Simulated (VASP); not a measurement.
# ZnS (P6_3mc) in VASP: notebook

Runs on ZnS. Level: PBE. Tasks: relaxation of cell and atoms, single point.

Program: VASP 6.6.1. These are calculated values, not measurements. Logs are shortened: lines on timing, memory, paths and dates and some standing lists are left out, and cuts for length are marked.

### Step 1. The cell of the first run

Symmetry: P6_3mc, No. 186, hexagonal system. Conventional cell: a = 3.811 Å, b = 3.811 Å, c = 6.234 Å, α = 90.00°, β = 90.00°, γ = 120.00°. Within 3.1 Å of Zn (site symmetry 3m) lie 4 S at 2.31 to 2.40 Å. S (site symmetry 3m) has 4 Zn at 2.31 to 2.40 Å within 3.1 Å.

### Step 2. Relaxation of cell and atoms, PBE, target pressure 2 GPa, at which the enthalpy is minimised

INCAR

```
SYSTEM = ZnS
  PREC = Accurate
  ENCUT = 500
  EDIFF = 1E-7
  ISMEAR = 0
  SIGMA = 0.01
  LREAL = .FALSE.
  LASPH = .TRUE.
  NELM = 120
  ALGO = Normal
  ISIF = 3
  LWAVE = .FALSE.
  LCHARG = .FALSE.
  GGA = PE
  IBRION = 2
  NSW = 80
  EDIFFG = -0.01
  PSTRESS = 20.0
  GGA_COMPAT = .FALSE.
  NELMIN = 4
```

KPOINTS

```
regular mesh
0
G
  6 6 4
  0 0 0
```

POSCAR

```
ZnS
1.0
    3.8110000000      0.0000000000      0.0000000000
   -1.9055000000      3.3004230000      0.0000000000
    0.0000000000      0.0000000000      6.2340000000
Zn S
2 2
Direct
    0.3333333333      0.6666666667      0.0000000000
    0.6666666667      0.3333333333      0.5000000000
    0.3333333333      0.6666666667      0.3850000000
    0.6666666667      0.3333333333      0.8850000000
```

Potentials or basis: VASP PAW PBE potentials, release 64 (Zn, S).

On the command line:

```
$ cat potpaw_PBE.64/Zn/POTCAR potpaw_PBE.64/S/POTCAR > POTCAR
$ mpirun -np 1 vasp_std > vasp.out
```

OUTCAR:

```text
SYSTEM = ZnS
   PREC = Accurate
   ENCUT = 500
   EDIFF = 1E-7
   ISMEAR = 0
   LREAL = .FALSE.
   LASPH = .TRUE.
   NELM = 120
   ISIF = 3
   GGA = PE
   IBRION = 2
   NSW = 80
   EDIFFG = -0.01
   PSTRESS = 20.0
   NELMIN = 4

 ion  position               nearest neighbor table
   1  0.333  0.667  0.000-   4 2.31   4 2.31   4 2.31   3 2.40
   2  0.667  0.333  0.500-   3 2.31   3 2.31   3 2.31   4 2.40
   3  0.333  0.667  0.385-   2 2.31   2 2.31   2 2.31   1 2.40
   4  0.667  0.333  0.885-   1 2.31   1 2.31   1 2.31   2 2.40

  LATTYP: Found a hexagonal cell.
 ALAT       =     3.8110000000
 C/A-ratio  =     1.6357911309

  Lattice vectors:

 A1 = (   3.8110000000,   0.0000000000,   0.0000000000)
 A2 = (  -1.9055000000,   3.3004230000,   0.0000000000)
 A3 = (   0.0000000000,   0.0000000000,   6.2340000000)

Analysis of symmetry for initial positions (statically):
=====================================================================
 Subroutine PRICEL returns:
 Original cell was already a primitive cell.

 Routine SETGRP: Setting up the symmetry group for a
 hexagonal supercell.

 Subroutine GETGRP returns: Found 12 space group operations
 (whereof  6 operations were pure point group operations)
 out of a pool of 24 trial point group operations.

The static configuration has the point symmetry C_3v.
 The point group associated with its full space group is C_6v.

Analysis of symmetry for dynamics (positions and initial velocities):
=====================================================================
 Subroutine PRICEL returns:
 Original cell was already a primitive cell.

 Routine SETGRP: Setting up the symmetry group for a
 hexagonal supercell.

 Subroutine GETGRP returns: Found 12 space group operations
 (whereof  6 operations were pure point group operations)
 out of a pool of 24 trial point group operations.

The dynamic configuration has the point symmetry C_3v.
 The point group associated with its full space group is C_6v.

 Subroutine INISYM returns: Found 12 space group operations
 (whereof  6 operations are pure point group operations),
 and found     1 'primitive' translations

----------------------------------------------------------------------------------------

                                     Primitive cell

  volume of cell :      78.4107

  direct lattice vectors                    reciprocal lattice vectors
     3.811000000  0.000000000  0.000000000     0.262398321  0.151495733  0.000000000
    -1.905500000  3.300423000  0.000000000     0.000000000  0.302991465  0.000000000
     0.000000000  0.000000000  6.234000000     0.000000000  0.000000000  0.160410651

  length of vectors
     3.811000000  3.811000161  6.234000000     0.302991478  0.302991465  0.160410651

  position of ions in fractional coordinates (direct lattice)
     0.333333333  0.666666667  0.000000000
     0.666666667  0.333333333  0.500000000
     0.333333333  0.666666667  0.385000000
     0.666666667  0.333333333  0.885000000

  ion indices of the primitive-cell ions
   primitive index   ion index
                 1           1
                 2           2
                 3           3
                 4           4

----------------------------------------------------------------------------------------

 KPOINTS: regular mesh

Automatic generation of k-mesh.
 Grid dimensions read from file:
 generate k-points for:    6    6    4

 Generating k-lattice:

  Cartesian coordinates                     Fractional coordinates (reciprocal lattice)
     0.043733053  0.025249289  0.000000000     0.166666667  0.000000000  0.000000000
     0.000000000  0.050498578  0.000000000     0.000000000  0.166666667  0.000000000
     0.000000000  0.000000000  0.040102663     0.000000000  0.000000000  0.250000000

  Length of vectors
     0.050498580  0.050498578  0.040102663

  Shift w.r.t. Gamma in fractional coordinates (k-lattice)
     0.000000000  0.000000000  0.000000000

 Subroutine IBZKPT returns following result:
 ===========================================

 Found     21 irreducible k-points:

 Following reciprocal coordinates:
            Coordinates               Weight
  0.000000  0.000000  0.000000      1.000000
  0.166667  0.000000  0.000000      6.000000
  0.333333  0.000000  0.000000      6.000000
  0.500000  0.000000  0.000000      3.000000
  0.166667  0.166667  0.000000      6.000000
  0.333333  0.166667  0.000000     12.000000
[... 13 lines left out ...]
  0.333333  0.166667  0.500000     12.000000
  0.333333  0.333333  0.500000      2.000000
   k-points           NKPTS =     21   k-points in BZ     NKDIM =     21   number of bands    NBANDS=     22
   number of dos      NEDOS =    301   number of ions     NIONS =      4
   total plane-waves  NPLWV =  37632
   dimension x,y,z NGX =    28 NGY =   28 NGZ =   48
   dimension x,y,z NGXF=    56 NGYF=   56 NGZF=   96
   ions per type =               2   2
   NGX,Y,Z   is equivalent  to a cutoff of  12.21, 12.21, 12.80 a.u.
   NGXF,Y,Z  is equivalent  to a cutoff of  24.43, 24.43, 25.60 a.u.
 SYSTEM =  ZnS
   PREC   = accura    normal or accurate (medium, high low for compatibility)
   ISTART =      0    job   : 0-new  1-cont  2-samecut
   ICHARG =      2    charge: 1-file 2-atom 10-const
   ISPIN  =      1    spin polarized calculation?
   LNONCOLLINEAR =      F non collinear calculations
   LSORBIT =      F    spin-orbit coupling
   LASPH  =      T    aspherical Exc in radial PAW
   ENCUT  =  500.0 eV  36.75 Ry    6.06 a.u.   6.95  6.95 11.37*2*pi/ulx,y,z
   NELM   =    120;   NELMIN=  4; NELMDL= -5     # of ELM steps
   EDIFF  = 0.1E-06   stopping-criterion for ELM
   LREAL  =      F    real-space projection
   EDIFFG = -.1E-01   stopping-criterion for IOM
   NSW    =     80    number of steps for IOM
   IBRION =      2    ionic relax: 0-MD 1-quasi-New 2-CG
   NFREE  =      1    steps in history (QN), initial steepest desc. (CG)
   ISIF   =      3    stress and relaxation
   ISYM   =      2    0-nonsym 1-usesym 2-fastsym
   POTIM  = 0.5000    time-step for ionic-motion
   TEBEG  =    0.0;   TEEND  =   0.0 temperature during run
   PSTRESS=   20.0 pullay stress
   NELECT =      36.0000    total number of electrons
   NUPDOWN=      -1.0000    fix difference up-down
   EMIN   =  10.00;   EMAX   =-10.00  energy-range for DOS
   EFERMI =   0.00;   METHOD = LEGACY
   ISMEAR =     0;   SIGMA  =   0.01  broadening in eV -4-tet -1-fermi 0-gaus
   EFERMI_NEDOS =   21; number of points for ismear=-14 and -15
   IALGO  =     38    algorithm
   IMIX   =      4    mixing-type and parameters
     AMIX     =   0.40;   BMIX     =  1.00
     AMIX_MAG =   1.60;   BMIX_MAG =  1.00
  volume/ion in A,a.u.               =      19.60       132.29
  Fermi-wavevector in a.u.,A,eV,Ry     =   1.262943  2.386617 21.701646  1.595026
  Thomas-Fermi vector in A             =   2.396326
   LORBIT       =      0    0 simple, 1 ext, 2 COOP (PROOUT), +10 PAW based schemes
   GGA     = PE    functional components
   LHFCALC =     F    Hartree Fock is set to
   AEXX    =    0.0000 exact exchange contribution
   IVDW    =     0    specifies the selected vdW correction
   LEPSILON=     F    determine dielectric tensor
   LRPA    =     F    only Hartree local field effects (RPA)
 conjugate gradient relaxation of ions
 non-spin polarized calculation
 Gauss-broadening in eV      SIGMA  =   0.01
  energy-cutoff  :      500.00
  volume of cell :       78.41
 maximum number of plane-waves:      2012
 NGX is ok and might be reduce to    28

--------------------------------------- Ionic step        1  -------------------------------------------

 number of electron      35.9999977 magnetization

 Free energy of the ion-electron system (eV)
  ---------------------------------------------------
  ext. energy  EPLUGINS =         0.00000000
  ---------------------------------------------------
  free energy    TOTEN  =       -13.65032111 eV

  energy without entropy =      -13.65032111  energy(sigma->0) =      -13.65032111

------------------------ aborting loop because EDIFF is reached ----------------------------------------

  FORCE on cell =-STRESS in cart. coord.  units (eV):
  Direction    XX          YY          ZZ          XY          YZ          ZX
  --------------------------------------------------------------------------------------
  -------------------------------------------------------------------------------------
  Total        1.5671500      1.5671502      0.5411964      0.0000000      0.0000000      0.0000000
  in kB       32.0218046     32.0218082     11.0583447      0.0000000      0.0000000      0.0000000
  external PRESSURE =       5.0339858 kB  Pullay stress =      20.0000000 kB

 VOLUME and BASIS-vectors are now :
 -----------------------------------------------------------------------------
  energy-cutoff  :      500.00
  volume of cell :       78.41
      direct lattice vectors                 reciprocal lattice vectors
     3.811000000  0.000000000  0.000000000     0.262398321  0.151495733  0.000000000
    -1.905500000  3.300423000  0.000000000     0.000000000  0.302991465  0.000000000
     0.000000000  0.000000000  6.234000000     0.000000000  0.000000000  0.160410651

 POSITION                                       TOTAL-FORCE (eV/Angst)
 -----------------------------------------------------------------------------------
     -0.00000      2.20028      0.00000        -0.000000     -0.000000      0.323885
      1.90550      1.10014      3.11700         0.000000      0.000000      0.323885
     -0.00000      2.20028      2.40009         0.000000      0.000000     -0.323885
      1.90550      1.10014      5.51709         0.000000      0.000000     -0.323885
 -----------------------------------------------------------------------------------
    total drift:                               -0.000000     -0.000000      0.000270

  FREE ENERGIE OF THE ION-ELECTRON SYSTEM (eV)
  ---------------------------------------------------
  free  energy   TOTEN  =       -13.6503211104 eV
[... 188 lines left out ...]
 POSITION                                       TOTAL-FORCE (eV/Angst)
 -----------------------------------------------------------------------------------
     -0.00000      2.20390      0.02843        -0.000000     -0.000000     -0.000122
      1.90863      1.10195      3.13299         0.000000      0.000000     -0.000122
     -0.00000      2.20390      2.36208        -0.000000      0.000000      0.000122
      1.90863      1.10195      5.46664         0.000000     -0.000000      0.000122
 -----------------------------------------------------------------------------------
    total drift:                               -0.000001     -0.000001      0.000319

  FREE ENERGIE OF THE ION-ELECTRON SYSTEM (eV)
  ---------------------------------------------------
  free  energy   TOTEN  =       -13.6701703663 eV

  energy  without entropy=      -13.6701703663  energy(sigma->0) =      -13.67017037

  enthalpy is  TOTEN    =       -12.6920697629 eV   P V=        0.9781006035

--------------------------------------- Ionic step        7  -------------------------------------------

 number of electron      35.9999991 magnetization

 Free energy of the ion-electron system (eV)
  ---------------------------------------------------
  ext. energy  EPLUGINS =         0.00000000
  ---------------------------------------------------
  free energy    TOTEN  =       -13.67640564 eV

  energy without entropy =      -13.67640564  energy(sigma->0) =      -13.67640564

 E-fermi :   2.2088     XC(G=0):  -9.6345

 val. band max:        2.1493009195   @ k =   0.0000   0.0000   0.0000
 cond. band min:       4.3429855679   @ k =   0.0000   0.0000   0.0000
 fundamental gap:      2.1936846484
 Fermi energy:         2.2088448099

 k-point     1 :       0.0000    0.0000    0.0000
  band No.  band energies     occupation
      1     -11.0338      2.00000
      2     -10.0997      2.00000
      3      -4.2065      2.00000
      4      -4.1930      2.00000
      5      -4.1929      2.00000
      6      -4.1108      2.00000
[... 14 lines left out ...]
     21       8.4621      0.00000
     22       8.4621      0.00000

 k-point     2 :       0.1667    0.0000    0.0000
  band No.  band energies     occupation
      1     -10.8511      2.00000
      2     -10.0006      2.00000
      3      -4.2064      2.00000
      4      -4.1694      2.00000
      5      -4.1587      2.00000
      6      -4.0869      2.00000
[... 502 lines left out ...]
 VOLUME and BASIS-vectors are now :
 -----------------------------------------------------------------------------
  energy-cutoff  :      500.00
  volume of cell :       78.72
      direct lattice vectors                 reciprocal lattice vectors
     3.812099790  0.000000000  0.000000000     0.262322619  0.151452025 -0.000000000
    -1.906049895  3.301375471  0.000000000     0.000000000  0.302904050 -0.000000000
     0.000000000  0.000000000  6.255250272    -0.000000000 -0.000000000  0.159865706

 POSITION                                       TOTAL-FORCE (eV/Angst)
 -----------------------------------------------------------------------------------
     -0.00000      2.20092      0.03323         0.000000      0.000000      0.005817
      1.90605      1.10046      3.16086        -0.000000      0.000000      0.005817
     -0.00000      2.20092      2.37504         0.000000     -0.000000     -0.005817
      1.90605      1.10046      5.50266        -0.000000     -0.000000     -0.005817
 -----------------------------------------------------------------------------------
    total drift:                               -0.000000     -0.000000      0.000033

  FREE ENERGIE OF THE ION-ELECTRON SYSTEM (eV)
  ---------------------------------------------------
  free  energy   TOTEN  =       -13.6764056395 eV

  energy  without entropy=      -13.6764056395  energy(sigma->0) =      -13.67640564

  enthalpy is  TOTEN    =       -12.6937003704 eV   P V=        0.9827052691

 reached required accuracy - stopping structural energy minimisation
```

Wall time 1.8 min (1 thread of Intel Xeon 8481C, shared host); peak memory 0.2 GiB.

Results:

```
Free energy                                                : -13.6764 eV
Relaxed volume                                             : 19.68 Å³/atom
Relaxed cell                                               : a = 3.812 Å, b = 3.812 Å, c = 6.255 Å, α = 90.00°, β = 90.00°, γ = 120.00°
Space group after relaxing (to 0.1 Å)                      : P6_3mc (No. 186)
Energy change on relaxing (the run minimises the enthalpy) : -6.5 meV/atom
Ionic steps                                                : 7
Pressure after relaxing                                    : 2.0 GPa
Largest force after relaxing                               : 0.006 eV/Å
Band gap on the k mesh                                     : 2.19 eV
```

Forces on the atoms (eV/Å):
```
Zn   0.000  0.000  0.006
Zn   0.000  0.000  0.006
S    0.000  0.000 -0.006
S    0.000  0.000 -0.006
```

Step by step:
```
step  energy change (eV)  largest force (eV/Å)  pressure (GPa)  volume (Å³)
   1              0.0000                0.3239            2.50        78.41
   2             -0.0251                0.0983            1.66        79.11
   3             -0.0256                0.0842            1.65        79.15
   4             -0.0236                0.0420            2.06        78.74
   5             -0.0210                0.0111            2.32        78.45
   6             -0.0198                0.0001            2.40        78.35
   7             -0.0261                0.0058            2.01        78.72
```

Final structure:
```xyz
4
Lattice="3.8121 0.0000 0.0000 -1.9060 3.3014 0.0000 0.0000 0.0000 6.2553" Properties=species:S:1:pos:R:3 pbc="T T T"
Zn    0.0000    2.2009    0.0332
Zn    1.9060    1.1005    3.1609
S     0.0000    2.2009    2.3750
S     1.9060    1.1005    5.5027
```

Caveat: the cell is relaxed towards a set pressure, so the run minimises the enthalpy, not the energy. Zero-point motion and thermal expansion aren't in these numbers.

### Step 3. Single point, PBE

This run uses another cell than the first one, of 20.83 Å³/atom.

INCAR

```
SYSTEM = ZnS
ALGO = Normal
EDIFF = 1E-6
ENCUT = 500
GGA = PE
GGA_COMPAT = .FALSE.
ISIF = 2
ISMEAR = 0
LASPH = .TRUE.
LCHARG = .FALSE.
LREAL = .FALSE.
LWAVE = .FALSE.
NBANDS = 26
NELM = 120
PREC = Accurate
SIGMA = 0.01
```

KPOINTS

```
k-points
0
G
  6 6 4
  0 0 0
```

POSCAR

```
ZnS
1.0
    3.8868360232      0.0000000000      0.0000000000
   -1.9434180116      3.3660987365      0.0000000000
    0.0000000000      0.0000000000      6.3669750575
Zn S
2 2
Direct
    0.3333333333      0.6666666667      0.0050690468
    0.6666666667      0.3333333333      0.5050690468
    0.3333333333      0.6666666667      0.3799309532
    0.6666666667      0.3333333333      0.8799309532
```

Potentials or basis: VASP PAW PBE potentials, release 64 (Zn, S).

On the command line:

```
$ cat potpaw_PBE.64/Zn/POTCAR potpaw_PBE.64/S/POTCAR > POTCAR
$ mpirun -np 1 vasp_std > vasp.out
```

Wall time 29 s (1 thread of Intel Xeon (Emerald Rapids), shared host); peak memory 0.2 GiB.

It converged, with:

| Item | Value |
| --- | --- |
| Free energy | -13.6766 eV |
| Pressure | -1.9 GPa |
| Band gap on the k mesh | 1.95 eV |

Levels at points of the mesh, in eV from the valence-band top:
```csv
k point,band 14,band 15,band 16,band 17,band 18,band 19,band 20,band 21,band 22,band 23
"(0.00, 0.00, 0.00)",-0.81,-0.81,-0.06,0.00,0.00,1.95,2.99,6.34,6.34,6.61
"(0.50, 0.00, 0.00)",-3.89,-3.00,-2.04,-1.52,-0.81,3.70,4.09,5.17,6.95,7.16
"(0.00, 0.00, 0.50)",-2.73,-0.42,-0.42,-0.42,-0.42,3.38,3.38,6.69,6.69,6.78
"(0.50, 0.00, 0.50)",-4.59,-1.49,-1.49,-1.47,-1.47,3.53,3.53,5.26,5.26,8.73
```

A hybrid or GW would open this gap; PBE tends to underestimate it.

(Part 1 of 3 ends here.)
